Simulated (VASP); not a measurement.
# ZnAu (Pm-3m) in VASP: further runs

Runs on ZnAu. Level: PBE. Tasks: single point, relaxation of cell and atoms.

Program: VASP 6.6.1. These are calculated values, not measurements. Logs are shortened: lines on timing, memory, paths and dates and some standing lists are left out, and cuts for length are marked.

## (1) The cell of the first run

Symmetry: Pm-3m, No. 221, cubic system. The conventional cell has a = 3.187 Å, b = 3.187 Å, c = 3.187 Å, α = 90.00°, β = 90.00°, γ = 90.00°. Zn (site symmetry m-3m) has 8 Au at 2.76 Å and 6 Zn at 3.19 Å within 3.6 Å. Au (site symmetry m-3m) has 8 Zn at 2.76 Å and 6 Au at 3.19 Å within 3.6 Å.

## (2) Single point, PBE

Contents of INCAR:

```
PREC = Accurate
ENCUT = 520
EDIFF = 1E-7
ISMEAR = 0
SIGMA = 0.1
LREAL = False
LASPH = True
NELM = 60
ALGO = Fast
ISIF = 2
LWAVE = False
LCHARG = False
GGA = PE
NBANDS = 18
```

Contents of KPOINTS:

```
regular mesh
0
Gamma
  14 14 14
```

Contents of POSCAR:

```
ZnAu
1.0
    3.1866389307      0.0000000000      0.0000000000
    0.0000000000      3.1866389307      0.0000000000
    0.0000000000      0.0000000000      3.1866389307
Zn Au
1 1
Direct
    0.5000000000      0.5000000000      0.5000000000
    0.0000000000      0.0000000000      0.0000000000
```

Potentials or basis: VASP PAW PBE potentials, release 64 (Zn, Au).

Started as:

```
> cat potpaw_PBE.64/Zn/POTCAR potpaw_PBE.64/Au/POTCAR > POTCAR
> mpirun -np 1 vasp_std > vasp.out
```

OUTCAR:

```text
PREC = Accurate
   ENCUT = 520
   EDIFF = 1E-7
   ISMEAR = 0
   LREAL = False
   LASPH = True
   NELM = 60
   ISIF = 2
   GGA = PE

 ion  position               nearest neighbor table
   1  0.500  0.500  0.500-   2 2.76   2 2.76   2 2.76   2 2.76   2 2.76   2 2.76   2 2.76   2 2.76

   2  0.000  0.000  0.000-   1 2.76   1 2.76   1 2.76   1 2.76   1 2.76   1 2.76   1 2.76   1 2.76

  LATTYP: Found a simple cubic cell.
 ALAT       =     3.1866389307

  Lattice vectors:

 A1 = (   3.1866389307,   0.0000000000,   0.0000000000)
 A2 = (   0.0000000000,   3.1866389307,   0.0000000000)
 A3 = (   0.0000000000,   0.0000000000,   3.1866389307)

Analysis of symmetry for initial positions (statically):
=====================================================================
 Subroutine PRICEL returns:
 Original cell was already a primitive cell.

 Routine SETGRP: Setting up the symmetry group for a
 simple cubic supercell.

 Subroutine GETGRP returns: Found 48 space group operations
 (whereof 48 operations were pure point group operations)
 out of a pool of 48 trial point group operations.

The static configuration has the point symmetry O_h .

Analysis of symmetry for dynamics (positions and initial velocities):
=====================================================================
 Subroutine PRICEL returns:
 Original cell was already a primitive cell.

 Routine SETGRP: Setting up the symmetry group for a
 simple cubic supercell.

 Subroutine GETGRP returns: Found 48 space group operations
 (whereof 48 operations were pure point group operations)
 out of a pool of 48 trial point group operations.

The dynamic configuration has the point symmetry O_h .

 Subroutine INISYM returns: Found 48 space group operations
 (whereof 48 operations are pure point group operations),
 and found     1 'primitive' translations

----------------------------------------------------------------------------------------

                                     Primitive cell

  volume of cell :      32.3593

  direct lattice vectors                    reciprocal lattice vectors
     3.186638931  0.000000000  0.000000000     0.313810263  0.000000000  0.000000000
     0.000000000  3.186638931  0.000000000     0.000000000  0.313810263  0.000000000
     0.000000000  0.000000000  3.186638931     0.000000000  0.000000000  0.313810263

  length of vectors
     3.186638931  3.186638931  3.186638931     0.313810263  0.313810263  0.313810263

  position of ions in fractional coordinates (direct lattice)
     0.500000000  0.500000000  0.500000000
     0.000000000  0.000000000  0.000000000

  ion indices of the primitive-cell ions
   primitive index   ion index
                 1           1
                 2           2

----------------------------------------------------------------------------------------

 KPOINTS: regular mesh

Automatic generation of k-mesh.
 Grid dimensions read from file:
 generate k-points for:   14   14   14

 Generating k-lattice:

  Cartesian coordinates                     Fractional coordinates (reciprocal lattice)
     0.022415019  0.000000000  0.000000000     0.071428571  0.000000000  0.000000000
     0.000000000  0.022415019  0.000000000     0.000000000  0.071428571  0.000000000
     0.000000000  0.000000000  0.022415019     0.000000000  0.000000000  0.071428571

  Length of vectors
     0.022415019  0.022415019  0.022415019

  Shift w.r.t. Gamma in fractional coordinates (k-lattice)
     0.000000000  0.000000000  0.000000000

 Subroutine IBZKPT returns following result:
 ===========================================

 Found    120 irreducible k-points:

 Following reciprocal coordinates:
            Coordinates               Weight
  0.000000  0.000000  0.000000      1.000000
  0.071429  0.000000  0.000000      6.000000
  0.142857  0.000000  0.000000      6.000000
  0.214286  0.000000  0.000000      6.000000
  0.285714  0.000000  0.000000      6.000000
  0.357143  0.000000  0.000000      6.000000
[... 16 lines left out ...]
  0.285714  0.214286  0.000000     24.000000
  0.357143  0.214286  0.000000     24.000000
 [... further k-points ...]
   k-points           NKPTS =    120   k-points in BZ     NKDIM =    120   number of bands    NBANDS=     18
   number of dos      NEDOS =    301   number of ions     NIONS =      2
   total plane-waves  NPLWV =  13824
   dimension x,y,z NGX =    24 NGY =   24 NGZ =   24
   dimension x,y,z NGXF=    48 NGYF=   48 NGZF=   48
   ions per type =               1   1
   NGX,Y,Z   is equivalent  to a cutoff of  12.52, 12.52, 12.52 a.u.
   NGXF,Y,Z  is equivalent  to a cutoff of  25.04, 25.04, 25.04 a.u.
 SYSTEM =  unknown system
   PREC   = accura    normal or accurate (medium, high low for compatibility)
   ISTART =      0    job   : 0-new  1-cont  2-samecut
   ICHARG =      2    charge: 1-file 2-atom 10-const
   ISPIN  =      1    spin polarized calculation?
   LNONCOLLINEAR =      F non collinear calculations
   LSORBIT =      F    spin-orbit coupling
   LASPH  =      T    aspherical Exc in radial PAW
   ENCUT  =  520.0 eV  38.22 Ry    6.18 a.u.   5.93  5.93  5.93*2*pi/ulx,y,z
   NELM   =     60;   NELMIN=  2; NELMDL= -5     # of ELM steps
   EDIFF  = 0.1E-06   stopping-criterion for ELM
   LREAL  =      F    real-space projection
   EDIFFG = 0.1E-05   stopping-criterion for IOM
   NSW    =      0    number of steps for IOM
   IBRION =     -1    ionic relax: 0-MD 1-quasi-New 2-CG
   NFREE  =      0    steps in history (QN), initial steepest desc. (CG)
   ISIF   =      2    stress and relaxation
   ISYM   =      2    0-nonsym 1-usesym 2-fastsym
   POTIM  = 0.5000    time-step for ionic-motion
   TEBEG  =    0.0;   TEEND  =   0.0 temperature during run
   PSTRESS=    0.0 pullay stress
   NELECT =      23.0000    total number of electrons
   NUPDOWN=      -1.0000    fix difference up-down
   EMIN   =  10.00;   EMAX   =-10.00  energy-range for DOS
   EFERMI =   0.00;   METHOD = LEGACY
   ISMEAR =     0;   SIGMA  =   0.10  broadening in eV -4-tet -1-fermi 0-gaus
   EFERMI_NEDOS =   21; number of points for ismear=-14 and -15
   IALGO  =     68    algorithm
   IMIX   =      4    mixing-type and parameters
     AMIX     =   0.40;   BMIX     =  1.00
     AMIX_MAG =   1.60;   BMIX_MAG =  1.00
  volume/ion in A,a.u.               =      16.18       109.19
  Fermi-wavevector in a.u.,A,eV,Ry     =   1.461003  2.760896 29.042060  2.134531
  Thomas-Fermi vector in A             =   2.577386
   LORBIT       =      0    0 simple, 1 ext, 2 COOP (PROOUT), +10 PAW based schemes
   GGA     = PE    functional components
   LHFCALC =     F    Hartree Fock is set to
   AEXX    =    0.0000 exact exchange contribution
   IVDW    =     0    specifies the selected vdW correction
   LEPSILON=     F    determine dielectric tensor
   LRPA    =     F    only Hartree local field effects (RPA)
 non-spin polarized calculation
 RMM-DIIS sequential band-by-band and
 Gauss-broadening in eV      SIGMA  =   0.10
  energy-cutoff  :      520.00
  volume of cell :       32.36
 maximum number of plane-waves:       912
 NGX is ok and might be reduce to    24
   NGX = 11   NGY = 11   NGZ = 11

 number of electron      23.0000040 magnetization

 Free energy of the ion-electron system (eV)
  ---------------------------------------------------
  ext. energy  EPLUGINS =         0.00000000
  ---------------------------------------------------
  free energy    TOTEN  =        -4.74703177 eV

  energy without entropy =       -4.74340791  energy(sigma->0) =       -4.74521984

 E-fermi :   6.6305     XC(G=0): -12.1649

 val. band max:        6.6141397295   @ k =   0.3571   0.2857   0.0714
 cond. band min:       6.6400738767   @ k =   0.3571   0.3571   0.0714
 fundamental gap:      0.0259341473
 Fermi energy:         6.6305381036

 k-point     1 :       0.0000    0.0000    0.0000
  band No.  band energies     occupation
      1      -3.6317      2.00000
      2      -1.3110      2.00000
      3      -1.3110      2.00000
      4      -0.7037      2.00000
      5      -0.7037      2.00000
      6      -0.7037      2.00000
[... 10 lines left out ...]
     17      18.5080      0.00000
     18      24.7983      0.00000

 k-point     2 :       0.0714    0.0000    0.0000
  band No.  band energies     occupation
      1      -3.5436      2.00000
      2      -1.2936      2.00000
      3      -1.2867      2.00000
      4      -0.7049      2.00000
      5      -0.7049      2.00000
      6      -0.6970      2.00000
[... 10 lines left out ...]
     17      18.9214      0.00000
     18      24.7013      0.00000

 k-point     3 :       0.1429    0.0000    0.0000
  band No.  band energies     occupation
      1      -3.2831      2.00000
      2      -1.2437      2.00000
      3      -1.2192      2.00000
      4      -0.7081      2.00000
      5      -0.7081      2.00000
      6      -0.6782      2.00000
[... 10 lines left out ...]
     17      20.2005      0.00000
     18      24.4731      0.00000

 k-point     4 :       0.2143    0.0000    0.0000
  band No.  band energies     occupation
      1      -2.8621      2.00000
      2      -1.1685      2.00000
      3      -1.1225      2.00000
      4      -0.7117      2.00000
      5      -0.7117      2.00000
      6      -0.6507      2.00000
[... 375 lines left out ...]
      4      -0.8112      2.00000
      5      -0.6665      2.00000
      6      -0.6274      2.00000
[... 10 lines left out ...]
     17      22.0559      0.00000
     18      22.0716      0.00000

 k-point    23 :       0.2857    0.2143    0.0000
  band No.  band energies     occupation
      1      -1.8050      2.00000
      2      -1.0670      2.00000
      3      -0.8518      2.00000
      4      -0.8360      2.00000
      5      -0.6514      2.00000
      6      -0.5547      2.00000
[... 10 lines left out ...]
     17      21.6108      0.00000
     18      21.8666      0.00000

 k-point    24 :       0.3571    0.2143    0.0000
  band No.  band energies     occupation
      1      -1.4700      2.00000
      2      -1.0592      2.00000
      3      -0.8442      2.00000
      4      -0.7750      2.00000
      5      -0.6905      2.00000
      6      -0.2824      2.00000
[... 10 lines left out ...]
     17      20.6138      0.00000
     18      21.0713      0.00000

 [... further k-points ...]
[... 5 lines left out ...]
  --------------------------------------------------------------------------------------
  -------------------------------------------------------------------------------------
  Total        0.0261149      0.0261149      0.0261149      0.0000000      0.0000000     -0.0000000
  in kB        1.2930071      1.2930071      1.2930071      0.0000000      0.0000000     -0.0000000
  external PRESSURE =       1.2930071 kB  Pullay stress =       0.0000000 kB

 VOLUME and BASIS-vectors are now :
 -----------------------------------------------------------------------------
  energy-cutoff  :      520.00
  volume of cell :       32.36
      direct lattice vectors                 reciprocal lattice vectors
     3.186638931  0.000000000  0.000000000     0.313810263  0.000000000  0.000000000
     0.000000000  3.186638931  0.000000000     0.000000000  0.313810263  0.000000000
     0.000000000  0.000000000  3.186638931     0.000000000  0.000000000  0.313810263

 POSITION                                       TOTAL-FORCE (eV/Angst)
 -----------------------------------------------------------------------------------
      1.59332      1.59332      1.59332         0.000000      0.000000      0.000000
      0.00000      0.00000      0.00000         0.000000      0.000000      0.000000
 -----------------------------------------------------------------------------------
    total drift:                                0.000000      0.000000     -0.000000

  FREE ENERGIE OF THE ION-ELECTRON SYSTEM (eV)
  ---------------------------------------------------
  free  energy   TOTEN  =        -4.7470317679 eV

  energy  without entropy=       -4.7434079089  energy(sigma->0) =       -4.74521984
```

Run time: 65 s. Hardware: 1 thread of AMD EPYC 7R43 (Zen 3), shared host; peak memory 0.16 GiB.

What came out:

- Free energy: -4.7470 eV
- Pressure: 0.1 GPa

Caveat: spin-orbit coupling is left out, which moves the levels of the heavy elements.

## (3) Relaxation of cell and atoms, PBE

This run uses another cell than the first one, of 16.28 Å³/atom, 1.006 times its volume.

Contents of INCAR:

```
ALGO = Normal
EDIFF = 1E-6
EDIFFG = -0.01
ENCUT = 600
GGA = PE
IBRION = 2
ISIF = 3
ISMEAR = 0
LASPH = True
LCHARG = False
LREAL = False
LWAVE = False
NELM = 60
NSW = 80
PREC = Accurate
SIGMA = 0.1
```

Contents of KPOINTS:

```
k-points
0
Gamma
  14 14 14
```

Contents of POSCAR:

```
ZnAu
1.0
    3.1930421585      0.0000000000      0.0000000000
    0.0000000000      3.1930421585      0.0000000000
    0.0000000000      0.0000000000      3.1930421585
Zn Au
1 1
Direct
    0.5000000000      0.5000000000      0.5000000000
    0.0000000000      0.0000000000      0.0000000000
```

Potentials or basis: VASP PAW PBE potentials, release 64 (Zn, Au).

Started as:

```
> cat potpaw_PBE.64/Zn/POTCAR potpaw_PBE.64/Au/POTCAR > POTCAR
> mpirun -np 1 vasp_std > vasp.out
```

It took 2.3 min on 1 thread of AMD EPYC 7R43 (Zen 3), shared host; peak memory 0.2 GiB.

The run converged. Its results:

* Free energy: -4.7467 eV
* Relaxed volume: 16.20 Å³/atom
* Relaxed cell: a = 3.188 Å, b = 3.188 Å, c = 3.188 Å, α = 90.00°, β = 90.00°, γ = 90.00°
* Space group after relaxing (to 0.05 Å): Pm-3m (No. 221)
* Energy gained by relaxing: 0.1 meV/atom
* Ionic steps: 3
* Pressure after relaxing: 0.0 GPa

The path:
| step | energy change (eV) | largest force (eV/Å) | pressure (GPa) | volume (Å³) |
| --- | --- | --- | --- | --- |
| 1 | 0.0000 | 0.0000 | -0.62 | 32.55 |
| 2 | -0.0001 | 0.0000 | 0.47 | 32.26 |
| 3 | -0.0003 | 0.0000 | 0.02 | 32.40 |

Final structure:
```xyz
2
Lattice="3.1880 0.0000 0.0000 0.0000 3.1880 0.0000 0.0000 0.0000 3.1880" Properties=species:S:1:pos:R:3 pbc="T T T"
Zn    1.5940    1.5940    1.5940
Au    0.0000    0.0000    0.0000
```

Levels at points of the mesh, in eV from the Fermi level:
```
           k point  band 10  band 11  band 12  band 13  band 14  band 15
(0.00, 0.00, 0.00)    -3.67    -3.67     4.95     4.95     4.95     8.38
(0.50, 0.00, 0.00)    -4.75    -3.81    -2.36    10.36    10.88    10.90
(0.50, 0.50, 0.00)    -3.12    -1.81    -1.81     0.71     2.28    10.21
(0.50, 0.50, 0.50)    -3.07     1.30     3.36     3.73     3.73     3.73
```

Caveat: spin-orbit coupling is left out, which moves the levels of the heavy elements.
